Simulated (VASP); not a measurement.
# FrBr (F-43m) in VASP: notebook

Aim: see how the results for FrBr move with the level of theory and the settings. Levels: r2SCAN, PBE. Tasks: single point.

Everything below comes from runs of VASP 6.6.1. Logs are shortened: lines on timing, memory, paths and dates and some standing lists are left out, and cuts for length are marked.

### 1 The cell of the first run

It takes space group F-43m (No. 216, cubic). Conventional cell: a = 8.332 Å, b = 8.332 Å, c = 8.332 Å, α = 90.00°, β = 90.00°, γ = 90.00°. Fr (site symmetry -43m) has 4 Br at 3.61 Å within 4.7 Å. Within 4.7 Å of Br (site symmetry -43m) lie 4 Fr at 3.61 Å.

### 2 Single point, r2SCAN

File POSCAR:

```
FrBr
1.0
    0.0000000000      4.1659638135      4.1659638135
    4.1659638135      0.0000000000      4.1659638135
    4.1659638135      4.1659638135      0.0000000000
Fr Br
1 1
Direct
    0.0000000000      0.0000000000      0.0000000000
    0.2500000000      0.2500000000      0.2500000000
```

File INCAR.step1:

```
ALGO = Normal
EDIFF = 1E-4
ENCUT = 520
GGA = PE
ISMEAR = -5
LASPH = True
LCHARG = False
LREAL = False
LWAVE = True
NBANDS = 15
NELM = 100
PREC = Accurate
SIGMA = 0.05
```

File INCAR.step2:

```
ALGO = Normal
EDIFF = 1E-6
ENCUT = 520
ISIF = 2
ISMEAR = 0
ISTART = 1
LASPH = True
LCHARG = False
LMIXTAU = True
LORBIT = 10
LREAL = False
LWAVE = False
METAGGA = R2SCAN
NBANDS = 15
NELM = 100
PREC = Accurate
SIGMA = 0.05
```

File KPOINTS:

```
k-points
0
Gamma
  6 6 6
```

Potentials or basis: VASP PAW PBE potentials, release 64 (Fr_sv, Br).

Launch:

```bash
$ cat potpaw_PBE.64/Fr_sv/POTCAR potpaw_PBE.64/Br/POTCAR > POTCAR
$ cp INCAR.step1 INCAR
$ mpirun -np 1 vasp_std > vasp.out
$ cp INCAR.step2 INCAR
$ mpirun -np 1 vasp_std > vasp.out
```

OUTCAR:

```text
EDIFF = 1E-6
   ENCUT = 520
   ISIF = 2
   ISMEAR = 0
   ISTART = 1
   LASPH = True
   LORBIT = 10
   LREAL = False
   METAGGA = R2SCAN
   NELM = 100
   PREC = Accurate

 ion  position               nearest neighbor table
   1  0.000  0.000  0.000-
   2  0.250  0.250  0.250-

  LATTYP: Found a face centered cubic cell.
 ALAT       =     8.3319276270

  Lattice vectors:

 A1 = (   0.0000000000,   4.1659638135,   4.1659638135)
 A2 = (   4.1659638135,   0.0000000000,   4.1659638135)
 A3 = (   4.1659638135,   4.1659638135,   0.0000000000)

Analysis of symmetry for initial positions (statically):
=====================================================================
 Subroutine PRICEL returns:
 Original cell was already a primitive cell.

 Routine SETGRP: Setting up the symmetry group for a
 face centered cubic supercell.

 Subroutine GETGRP returns: Found 24 space group operations
 (whereof 24 operations were pure point group operations)
 out of a pool of 48 trial point group operations.

The static configuration has the point symmetry T_d .

Analysis of symmetry for dynamics (positions and initial velocities):
=====================================================================
 Subroutine PRICEL returns:
 Original cell was already a primitive cell.

 Routine SETGRP: Setting up the symmetry group for a
 face centered cubic supercell.

 Subroutine GETGRP returns: Found 24 space group operations
 (whereof 24 operations were pure point group operations)
 out of a pool of 48 trial point group operations.

The dynamic configuration has the point symmetry T_d .

 Subroutine INISYM returns: Found 24 space group operations
 (whereof 24 operations are pure point group operations),
 and found     1 'primitive' translations

----------------------------------------------------------------------------------------

                                     Primitive cell

  volume of cell :     144.6027

  direct lattice vectors                    reciprocal lattice vectors
     0.000000000  4.165963814  4.165963814    -0.120020246  0.120020246  0.120020246
     4.165963814  0.000000000  4.165963814     0.120020246 -0.120020246  0.120020246
     4.165963814  4.165963814  0.000000000     0.120020246  0.120020246 -0.120020246

  length of vectors
     5.891562525  5.891562525  5.891562525     0.207881163  0.207881163  0.207881163

  position of ions in fractional coordinates (direct lattice)
     0.000000000  0.000000000  0.000000000
     0.250000000  0.250000000  0.250000000

  ion indices of the primitive-cell ions
   primitive index   ion index
                 1           1
                 2           2

----------------------------------------------------------------------------------------

 KPOINTS: k-points

Automatic generation of k-mesh.
 Grid dimensions read from file:
 generate k-points for:    6    6    6

 Generating k-lattice:

  Cartesian coordinates                     Fractional coordinates (reciprocal lattice)
    -0.020003374  0.020003374  0.020003374     0.166666667  0.000000000  0.000000000
     0.020003374 -0.020003374  0.020003374     0.000000000  0.166666667  0.000000000
     0.020003374  0.020003374 -0.020003374     0.000000000  0.000000000  0.166666667

  Length of vectors
     0.034646861  0.034646861  0.034646861

  Shift w.r.t. Gamma in fractional coordinates (k-lattice)
     0.000000000  0.000000000  0.000000000

 Subroutine IBZKPT returns following result:
 ===========================================

 Found     16 irreducible k-points:

 Following reciprocal coordinates:
            Coordinates               Weight
  0.000000  0.000000  0.000000      1.000000
  0.166667  0.000000  0.000000      8.000000
  0.333333  0.000000  0.000000      8.000000
  0.500000  0.000000  0.000000      4.000000
  0.166667  0.166667  0.000000      6.000000
  0.333333  0.166667  0.000000     24.000000
[... 8 lines left out ...]
 -0.333333  0.333333  0.166667     24.000000
 -0.333333  0.500000  0.166667     12.000000
   k-points           NKPTS =     16   k-points in BZ     NKDIM =     16   number of bands    NBANDS=     15
   number of dos      NEDOS =    301   number of ions     NIONS =      2
   total plane-waves  NPLWV = 110592
   dimension x,y,z NGX =    48 NGY =   48 NGZ =   48
   dimension x,y,z NGXF=    96 NGYF=   96 NGZF=   96
   ions per type =               1   1
   NGX,Y,Z   is equivalent  to a cutoff of  13.54, 13.54, 13.54 a.u.
   NGXF,Y,Z  is equivalent  to a cutoff of  27.09, 27.09, 27.09 a.u.
 SYSTEM =  unknown system
   PREC   = accura    normal or accurate (medium, high low for compatibility)
   ISTART =      1    job   : 0-new  1-cont  2-samecut
   ICHARG =      0    charge: 1-file 2-atom 10-const
   ISPIN  =      1    spin polarized calculation?
   LNONCOLLINEAR =      F non collinear calculations
   LSORBIT =      F    spin-orbit coupling
   LASPH  =      T    aspherical Exc in radial PAW
   ENCUT  =  520.0 eV  38.22 Ry    6.18 a.u.  10.95 10.95 10.95*2*pi/ulx,y,z
   NELM   =    100;   NELMIN=  2; NELMDL=  0     # of ELM steps
   EDIFF  = 0.1E-05   stopping-criterion for ELM
   LREAL  =      F    real-space projection
   EDIFFG = 0.1E-04   stopping-criterion for IOM
   NSW    =      0    number of steps for IOM
   IBRION =     -1    ionic relax: 0-MD 1-quasi-New 2-CG
   NFREE  =      0    steps in history (QN), initial steepest desc. (CG)
   ISIF   =      2    stress and relaxation
   ISYM   =      2    0-nonsym 1-usesym 2-fastsym
   POTIM  = 0.5000    time-step for ionic-motion
   TEBEG  =    0.0;   TEEND  =   0.0 temperature during run
   PSTRESS=    0.0 pullay stress
   NELECT =      16.0000    total number of electrons
   NUPDOWN=      -1.0000    fix difference up-down
   EMIN   =  10.00;   EMAX   =-10.00  energy-range for DOS
   EFERMI =   0.00;   METHOD = LEGACY
   ISMEAR =     0;   SIGMA  =   0.05  broadening in eV -4-tet -1-fermi 0-gaus
   EFERMI_NEDOS =   21; number of points for ismear=-14 and -15
   IALGO  =     38    algorithm
   IMIX   =      4    mixing-type and parameters
     AMIX     =   0.40;   BMIX     =  1.00
     AMIX_MAG =   1.60;   BMIX_MAG =  1.00
  volume/ion in A,a.u.               =      72.30       487.91
  Fermi-wavevector in a.u.,A,eV,Ry     =   0.785940  1.485211  8.404339  0.617702
  Thomas-Fermi vector in A             =   1.890378
   LORBIT       =     10    0 simple, 1 ext, 2 COOP (PROOUT), +10 PAW based schemes
   METAGGA = R2SCAN    functional components
   LHFCALC =     F    Hartree Fock is set to
   AEXX    =    0.0000 exact exchange contribution
   IVDW    =     0    specifies the selected vdW correction
   LEPSILON=     F    determine dielectric tensor
   LRPA    =     F    only Hartree local field effects (RPA)
 non-spin polarized calculation
 Gauss-broadening in eV      SIGMA  =   0.05
  energy-cutoff  :      520.00
  volume of cell :      144.60
 maximum number of plane-waves:      3924
 NGX is ok and might be reduce to    48
   NGX = 21   NGY = 21   NGZ = 21

 number of electron      15.9999998 magnetization

 Free energy of the ion-electron system (eV)
  ---------------------------------------------------
  ext. energy  EPLUGINS =         0.00000000
  ---------------------------------------------------
  free energy    TOTEN  =       -79.29939245 eV

  energy without entropy =      -79.29939245  energy(sigma->0) =      -79.29939245

 E-fermi :  -2.5850     XC(G=0):  -5.8360

 val. band max:       -2.8710170374   @ k =  -0.3333   0.5000   0.1667
 cond. band min:       1.3402912173   @ k =   0.0000   0.0000   0.0000
 fundamental gap:      4.2113082547
 Fermi energy:        -2.5850099486

 k-point     1 :       0.0000    0.0000    0.0000
  band No.  band energies     occupation
      1     -24.9821      2.00000
      2     -15.2557      2.00000
      3      -8.4040      2.00000
      4      -8.4040      2.00000
      5      -8.4040      2.00000
      6      -3.0980      2.00000
      7      -3.0980      2.00000
      8      -3.0980      2.00000
      9       1.3403      0.00000
     10       5.0306      0.00000
     11       5.0306      0.00000
     12       5.7322      0.00000
     13       5.7322      0.00000
     14       5.7322      0.00000
     15       7.5975      0.00000

 k-point     2 :       0.1667    0.0000    0.0000
  band No.  band energies     occupation
      1     -24.9813      2.00000
      2     -15.2620      2.00000
      3      -8.4127      2.00000
      4      -8.4127      2.00000
      5      -8.4094      2.00000
      6      -3.1125      2.00000
      7      -3.0734      2.00000
      8      -3.0734      2.00000
      9       1.6956      0.00000
     10       4.7644      0.00000
     11       4.7644      0.00000
     12       5.3585      0.00000
     13       6.1977      0.00000
     14       6.1977      0.00000
     15       6.5774      0.00000
[... 221 lines left out ...]
      3      -8.5157      2.00000
      4      -8.4698      2.00000
      5      -8.3399      2.00000
      6      -3.1835      2.00000
      7      -2.9651      2.00000
      8      -2.9027      2.00000
      9       3.2270      0.00000
     10       3.6716      0.00000
     11       4.7445      0.00000
     12       5.1135      0.00000
     13       6.1189      0.00000
     14       6.3535      0.00000
     15       7.0232      0.00000

 k-point    16 :      -0.3333    0.5000    0.1667
  band No.  band energies     occupation
      1     -24.9777      2.00000
      2     -15.2891      2.00000
      3      -8.5094      2.00000
      4      -8.4885      2.00000
      5      -8.3341      2.00000
      6      -3.2289      2.00000
      7      -2.9322      2.00000
      8      -2.8710      2.00000
      9       3.2115      0.00000
     10       3.5465      0.00000
     11       5.2928      0.00000
     12       5.7442      0.00000
     13       5.7695      0.00000
     14       5.9146      0.00000
     15       6.8278      0.00000

------------------------ aborting loop because EDIFF is reached ----------------------------------------

  FORCE on cell =-STRESS in cart. coord.  units (eV):
  Direction    XX          YY          ZZ          XY          YZ          ZX
  --------------------------------------------------------------------------------------
  -------------------------------------------------------------------------------------
  Total       -0.0085666     -0.0085666     -0.0085666     -0.0000000     -0.0000000      0.0000000
  in kB       -0.0949171     -0.0949171     -0.0949171     -0.0000000     -0.0000000      0.0000000
  external PRESSURE =      -0.0949171 kB  Pullay stress =       0.0000000 kB

 VOLUME and BASIS-vectors are now :
 -----------------------------------------------------------------------------
  energy-cutoff  :      520.00
  volume of cell :      144.60
      direct lattice vectors                 reciprocal lattice vectors
     0.000000000  4.165963814  4.165963814    -0.120020246  0.120020246  0.120020246
     4.165963814  0.000000000  4.165963814     0.120020246 -0.120020246  0.120020246
     4.165963814  4.165963814  0.000000000     0.120020246  0.120020246 -0.120020246

 POSITION                                       TOTAL-FORCE (eV/Angst)
 -----------------------------------------------------------------------------------
      0.00000      0.00000      0.00000        -0.000000      0.000000     -0.000000
      2.08298      2.08298      2.08298         0.000000     -0.000000      0.000000
 -----------------------------------------------------------------------------------
    total drift:                               -0.000001     -0.000001     -0.000001

  FREE ENERGIE OF THE ION-ELECTRON SYSTEM (eV)
  ---------------------------------------------------
  free  energy   TOTEN  =       -79.2993924535 eV

  energy  without entropy=      -79.2993924535  energy(sigma->0) =      -79.29939245

 total charge

# of ion       s       p       d       f       tot
--------------------------------------------------
    1        1.998   5.158   0.036   0.007   7.199
    2        1.596   3.320   0.001   0.000   4.917
--------------------------------------------------
tot          3.594   8.478   0.038   0.007  12.116
```

It took 2.8 min on 1 thread of AMD EPYC 7R13 (Zen 3), shared host; peak memory 0.35 GiB.

What came out:

| Quantity | Value |
| --- | --- |
| Free energy | -79.2994 eV |
| Pressure | 0.0 GPa |
| Band gap on the k mesh | 4.21 eV (least direct gap 4.44 eV) |
| Valence electrons inside the program's atomic spheres | Fr 7.20; Br 4.92 |

Levels at points of the mesh, in eV from the valence-band top:
```
           k point  band 4  band 5  band 6  band 7  band 8  band 9  band 10  band 11  band 12  band 13
(0.00, 0.00, 0.00)   -5.53   -5.53   -0.23   -0.23   -0.23    4.21     7.90     7.90     8.60     8.60
(0.50, 0.00, 0.00)   -5.57   -5.56   -0.23   -0.13   -0.13    6.06     6.59     7.58     7.58     8.93
(0.50, 0.50, 0.00)   -5.62   -5.49   -0.42    0.00    0.00    6.07     6.39     8.43     8.80     8.85
```

Caveat: the PAW data sets were made with another functional, which shifts forces and pressure a little; spin-orbit coupling is left out, which moves the levels of the heavy elements. A k mesh can miss the band edges.

(Continued in part 2 of 2.)
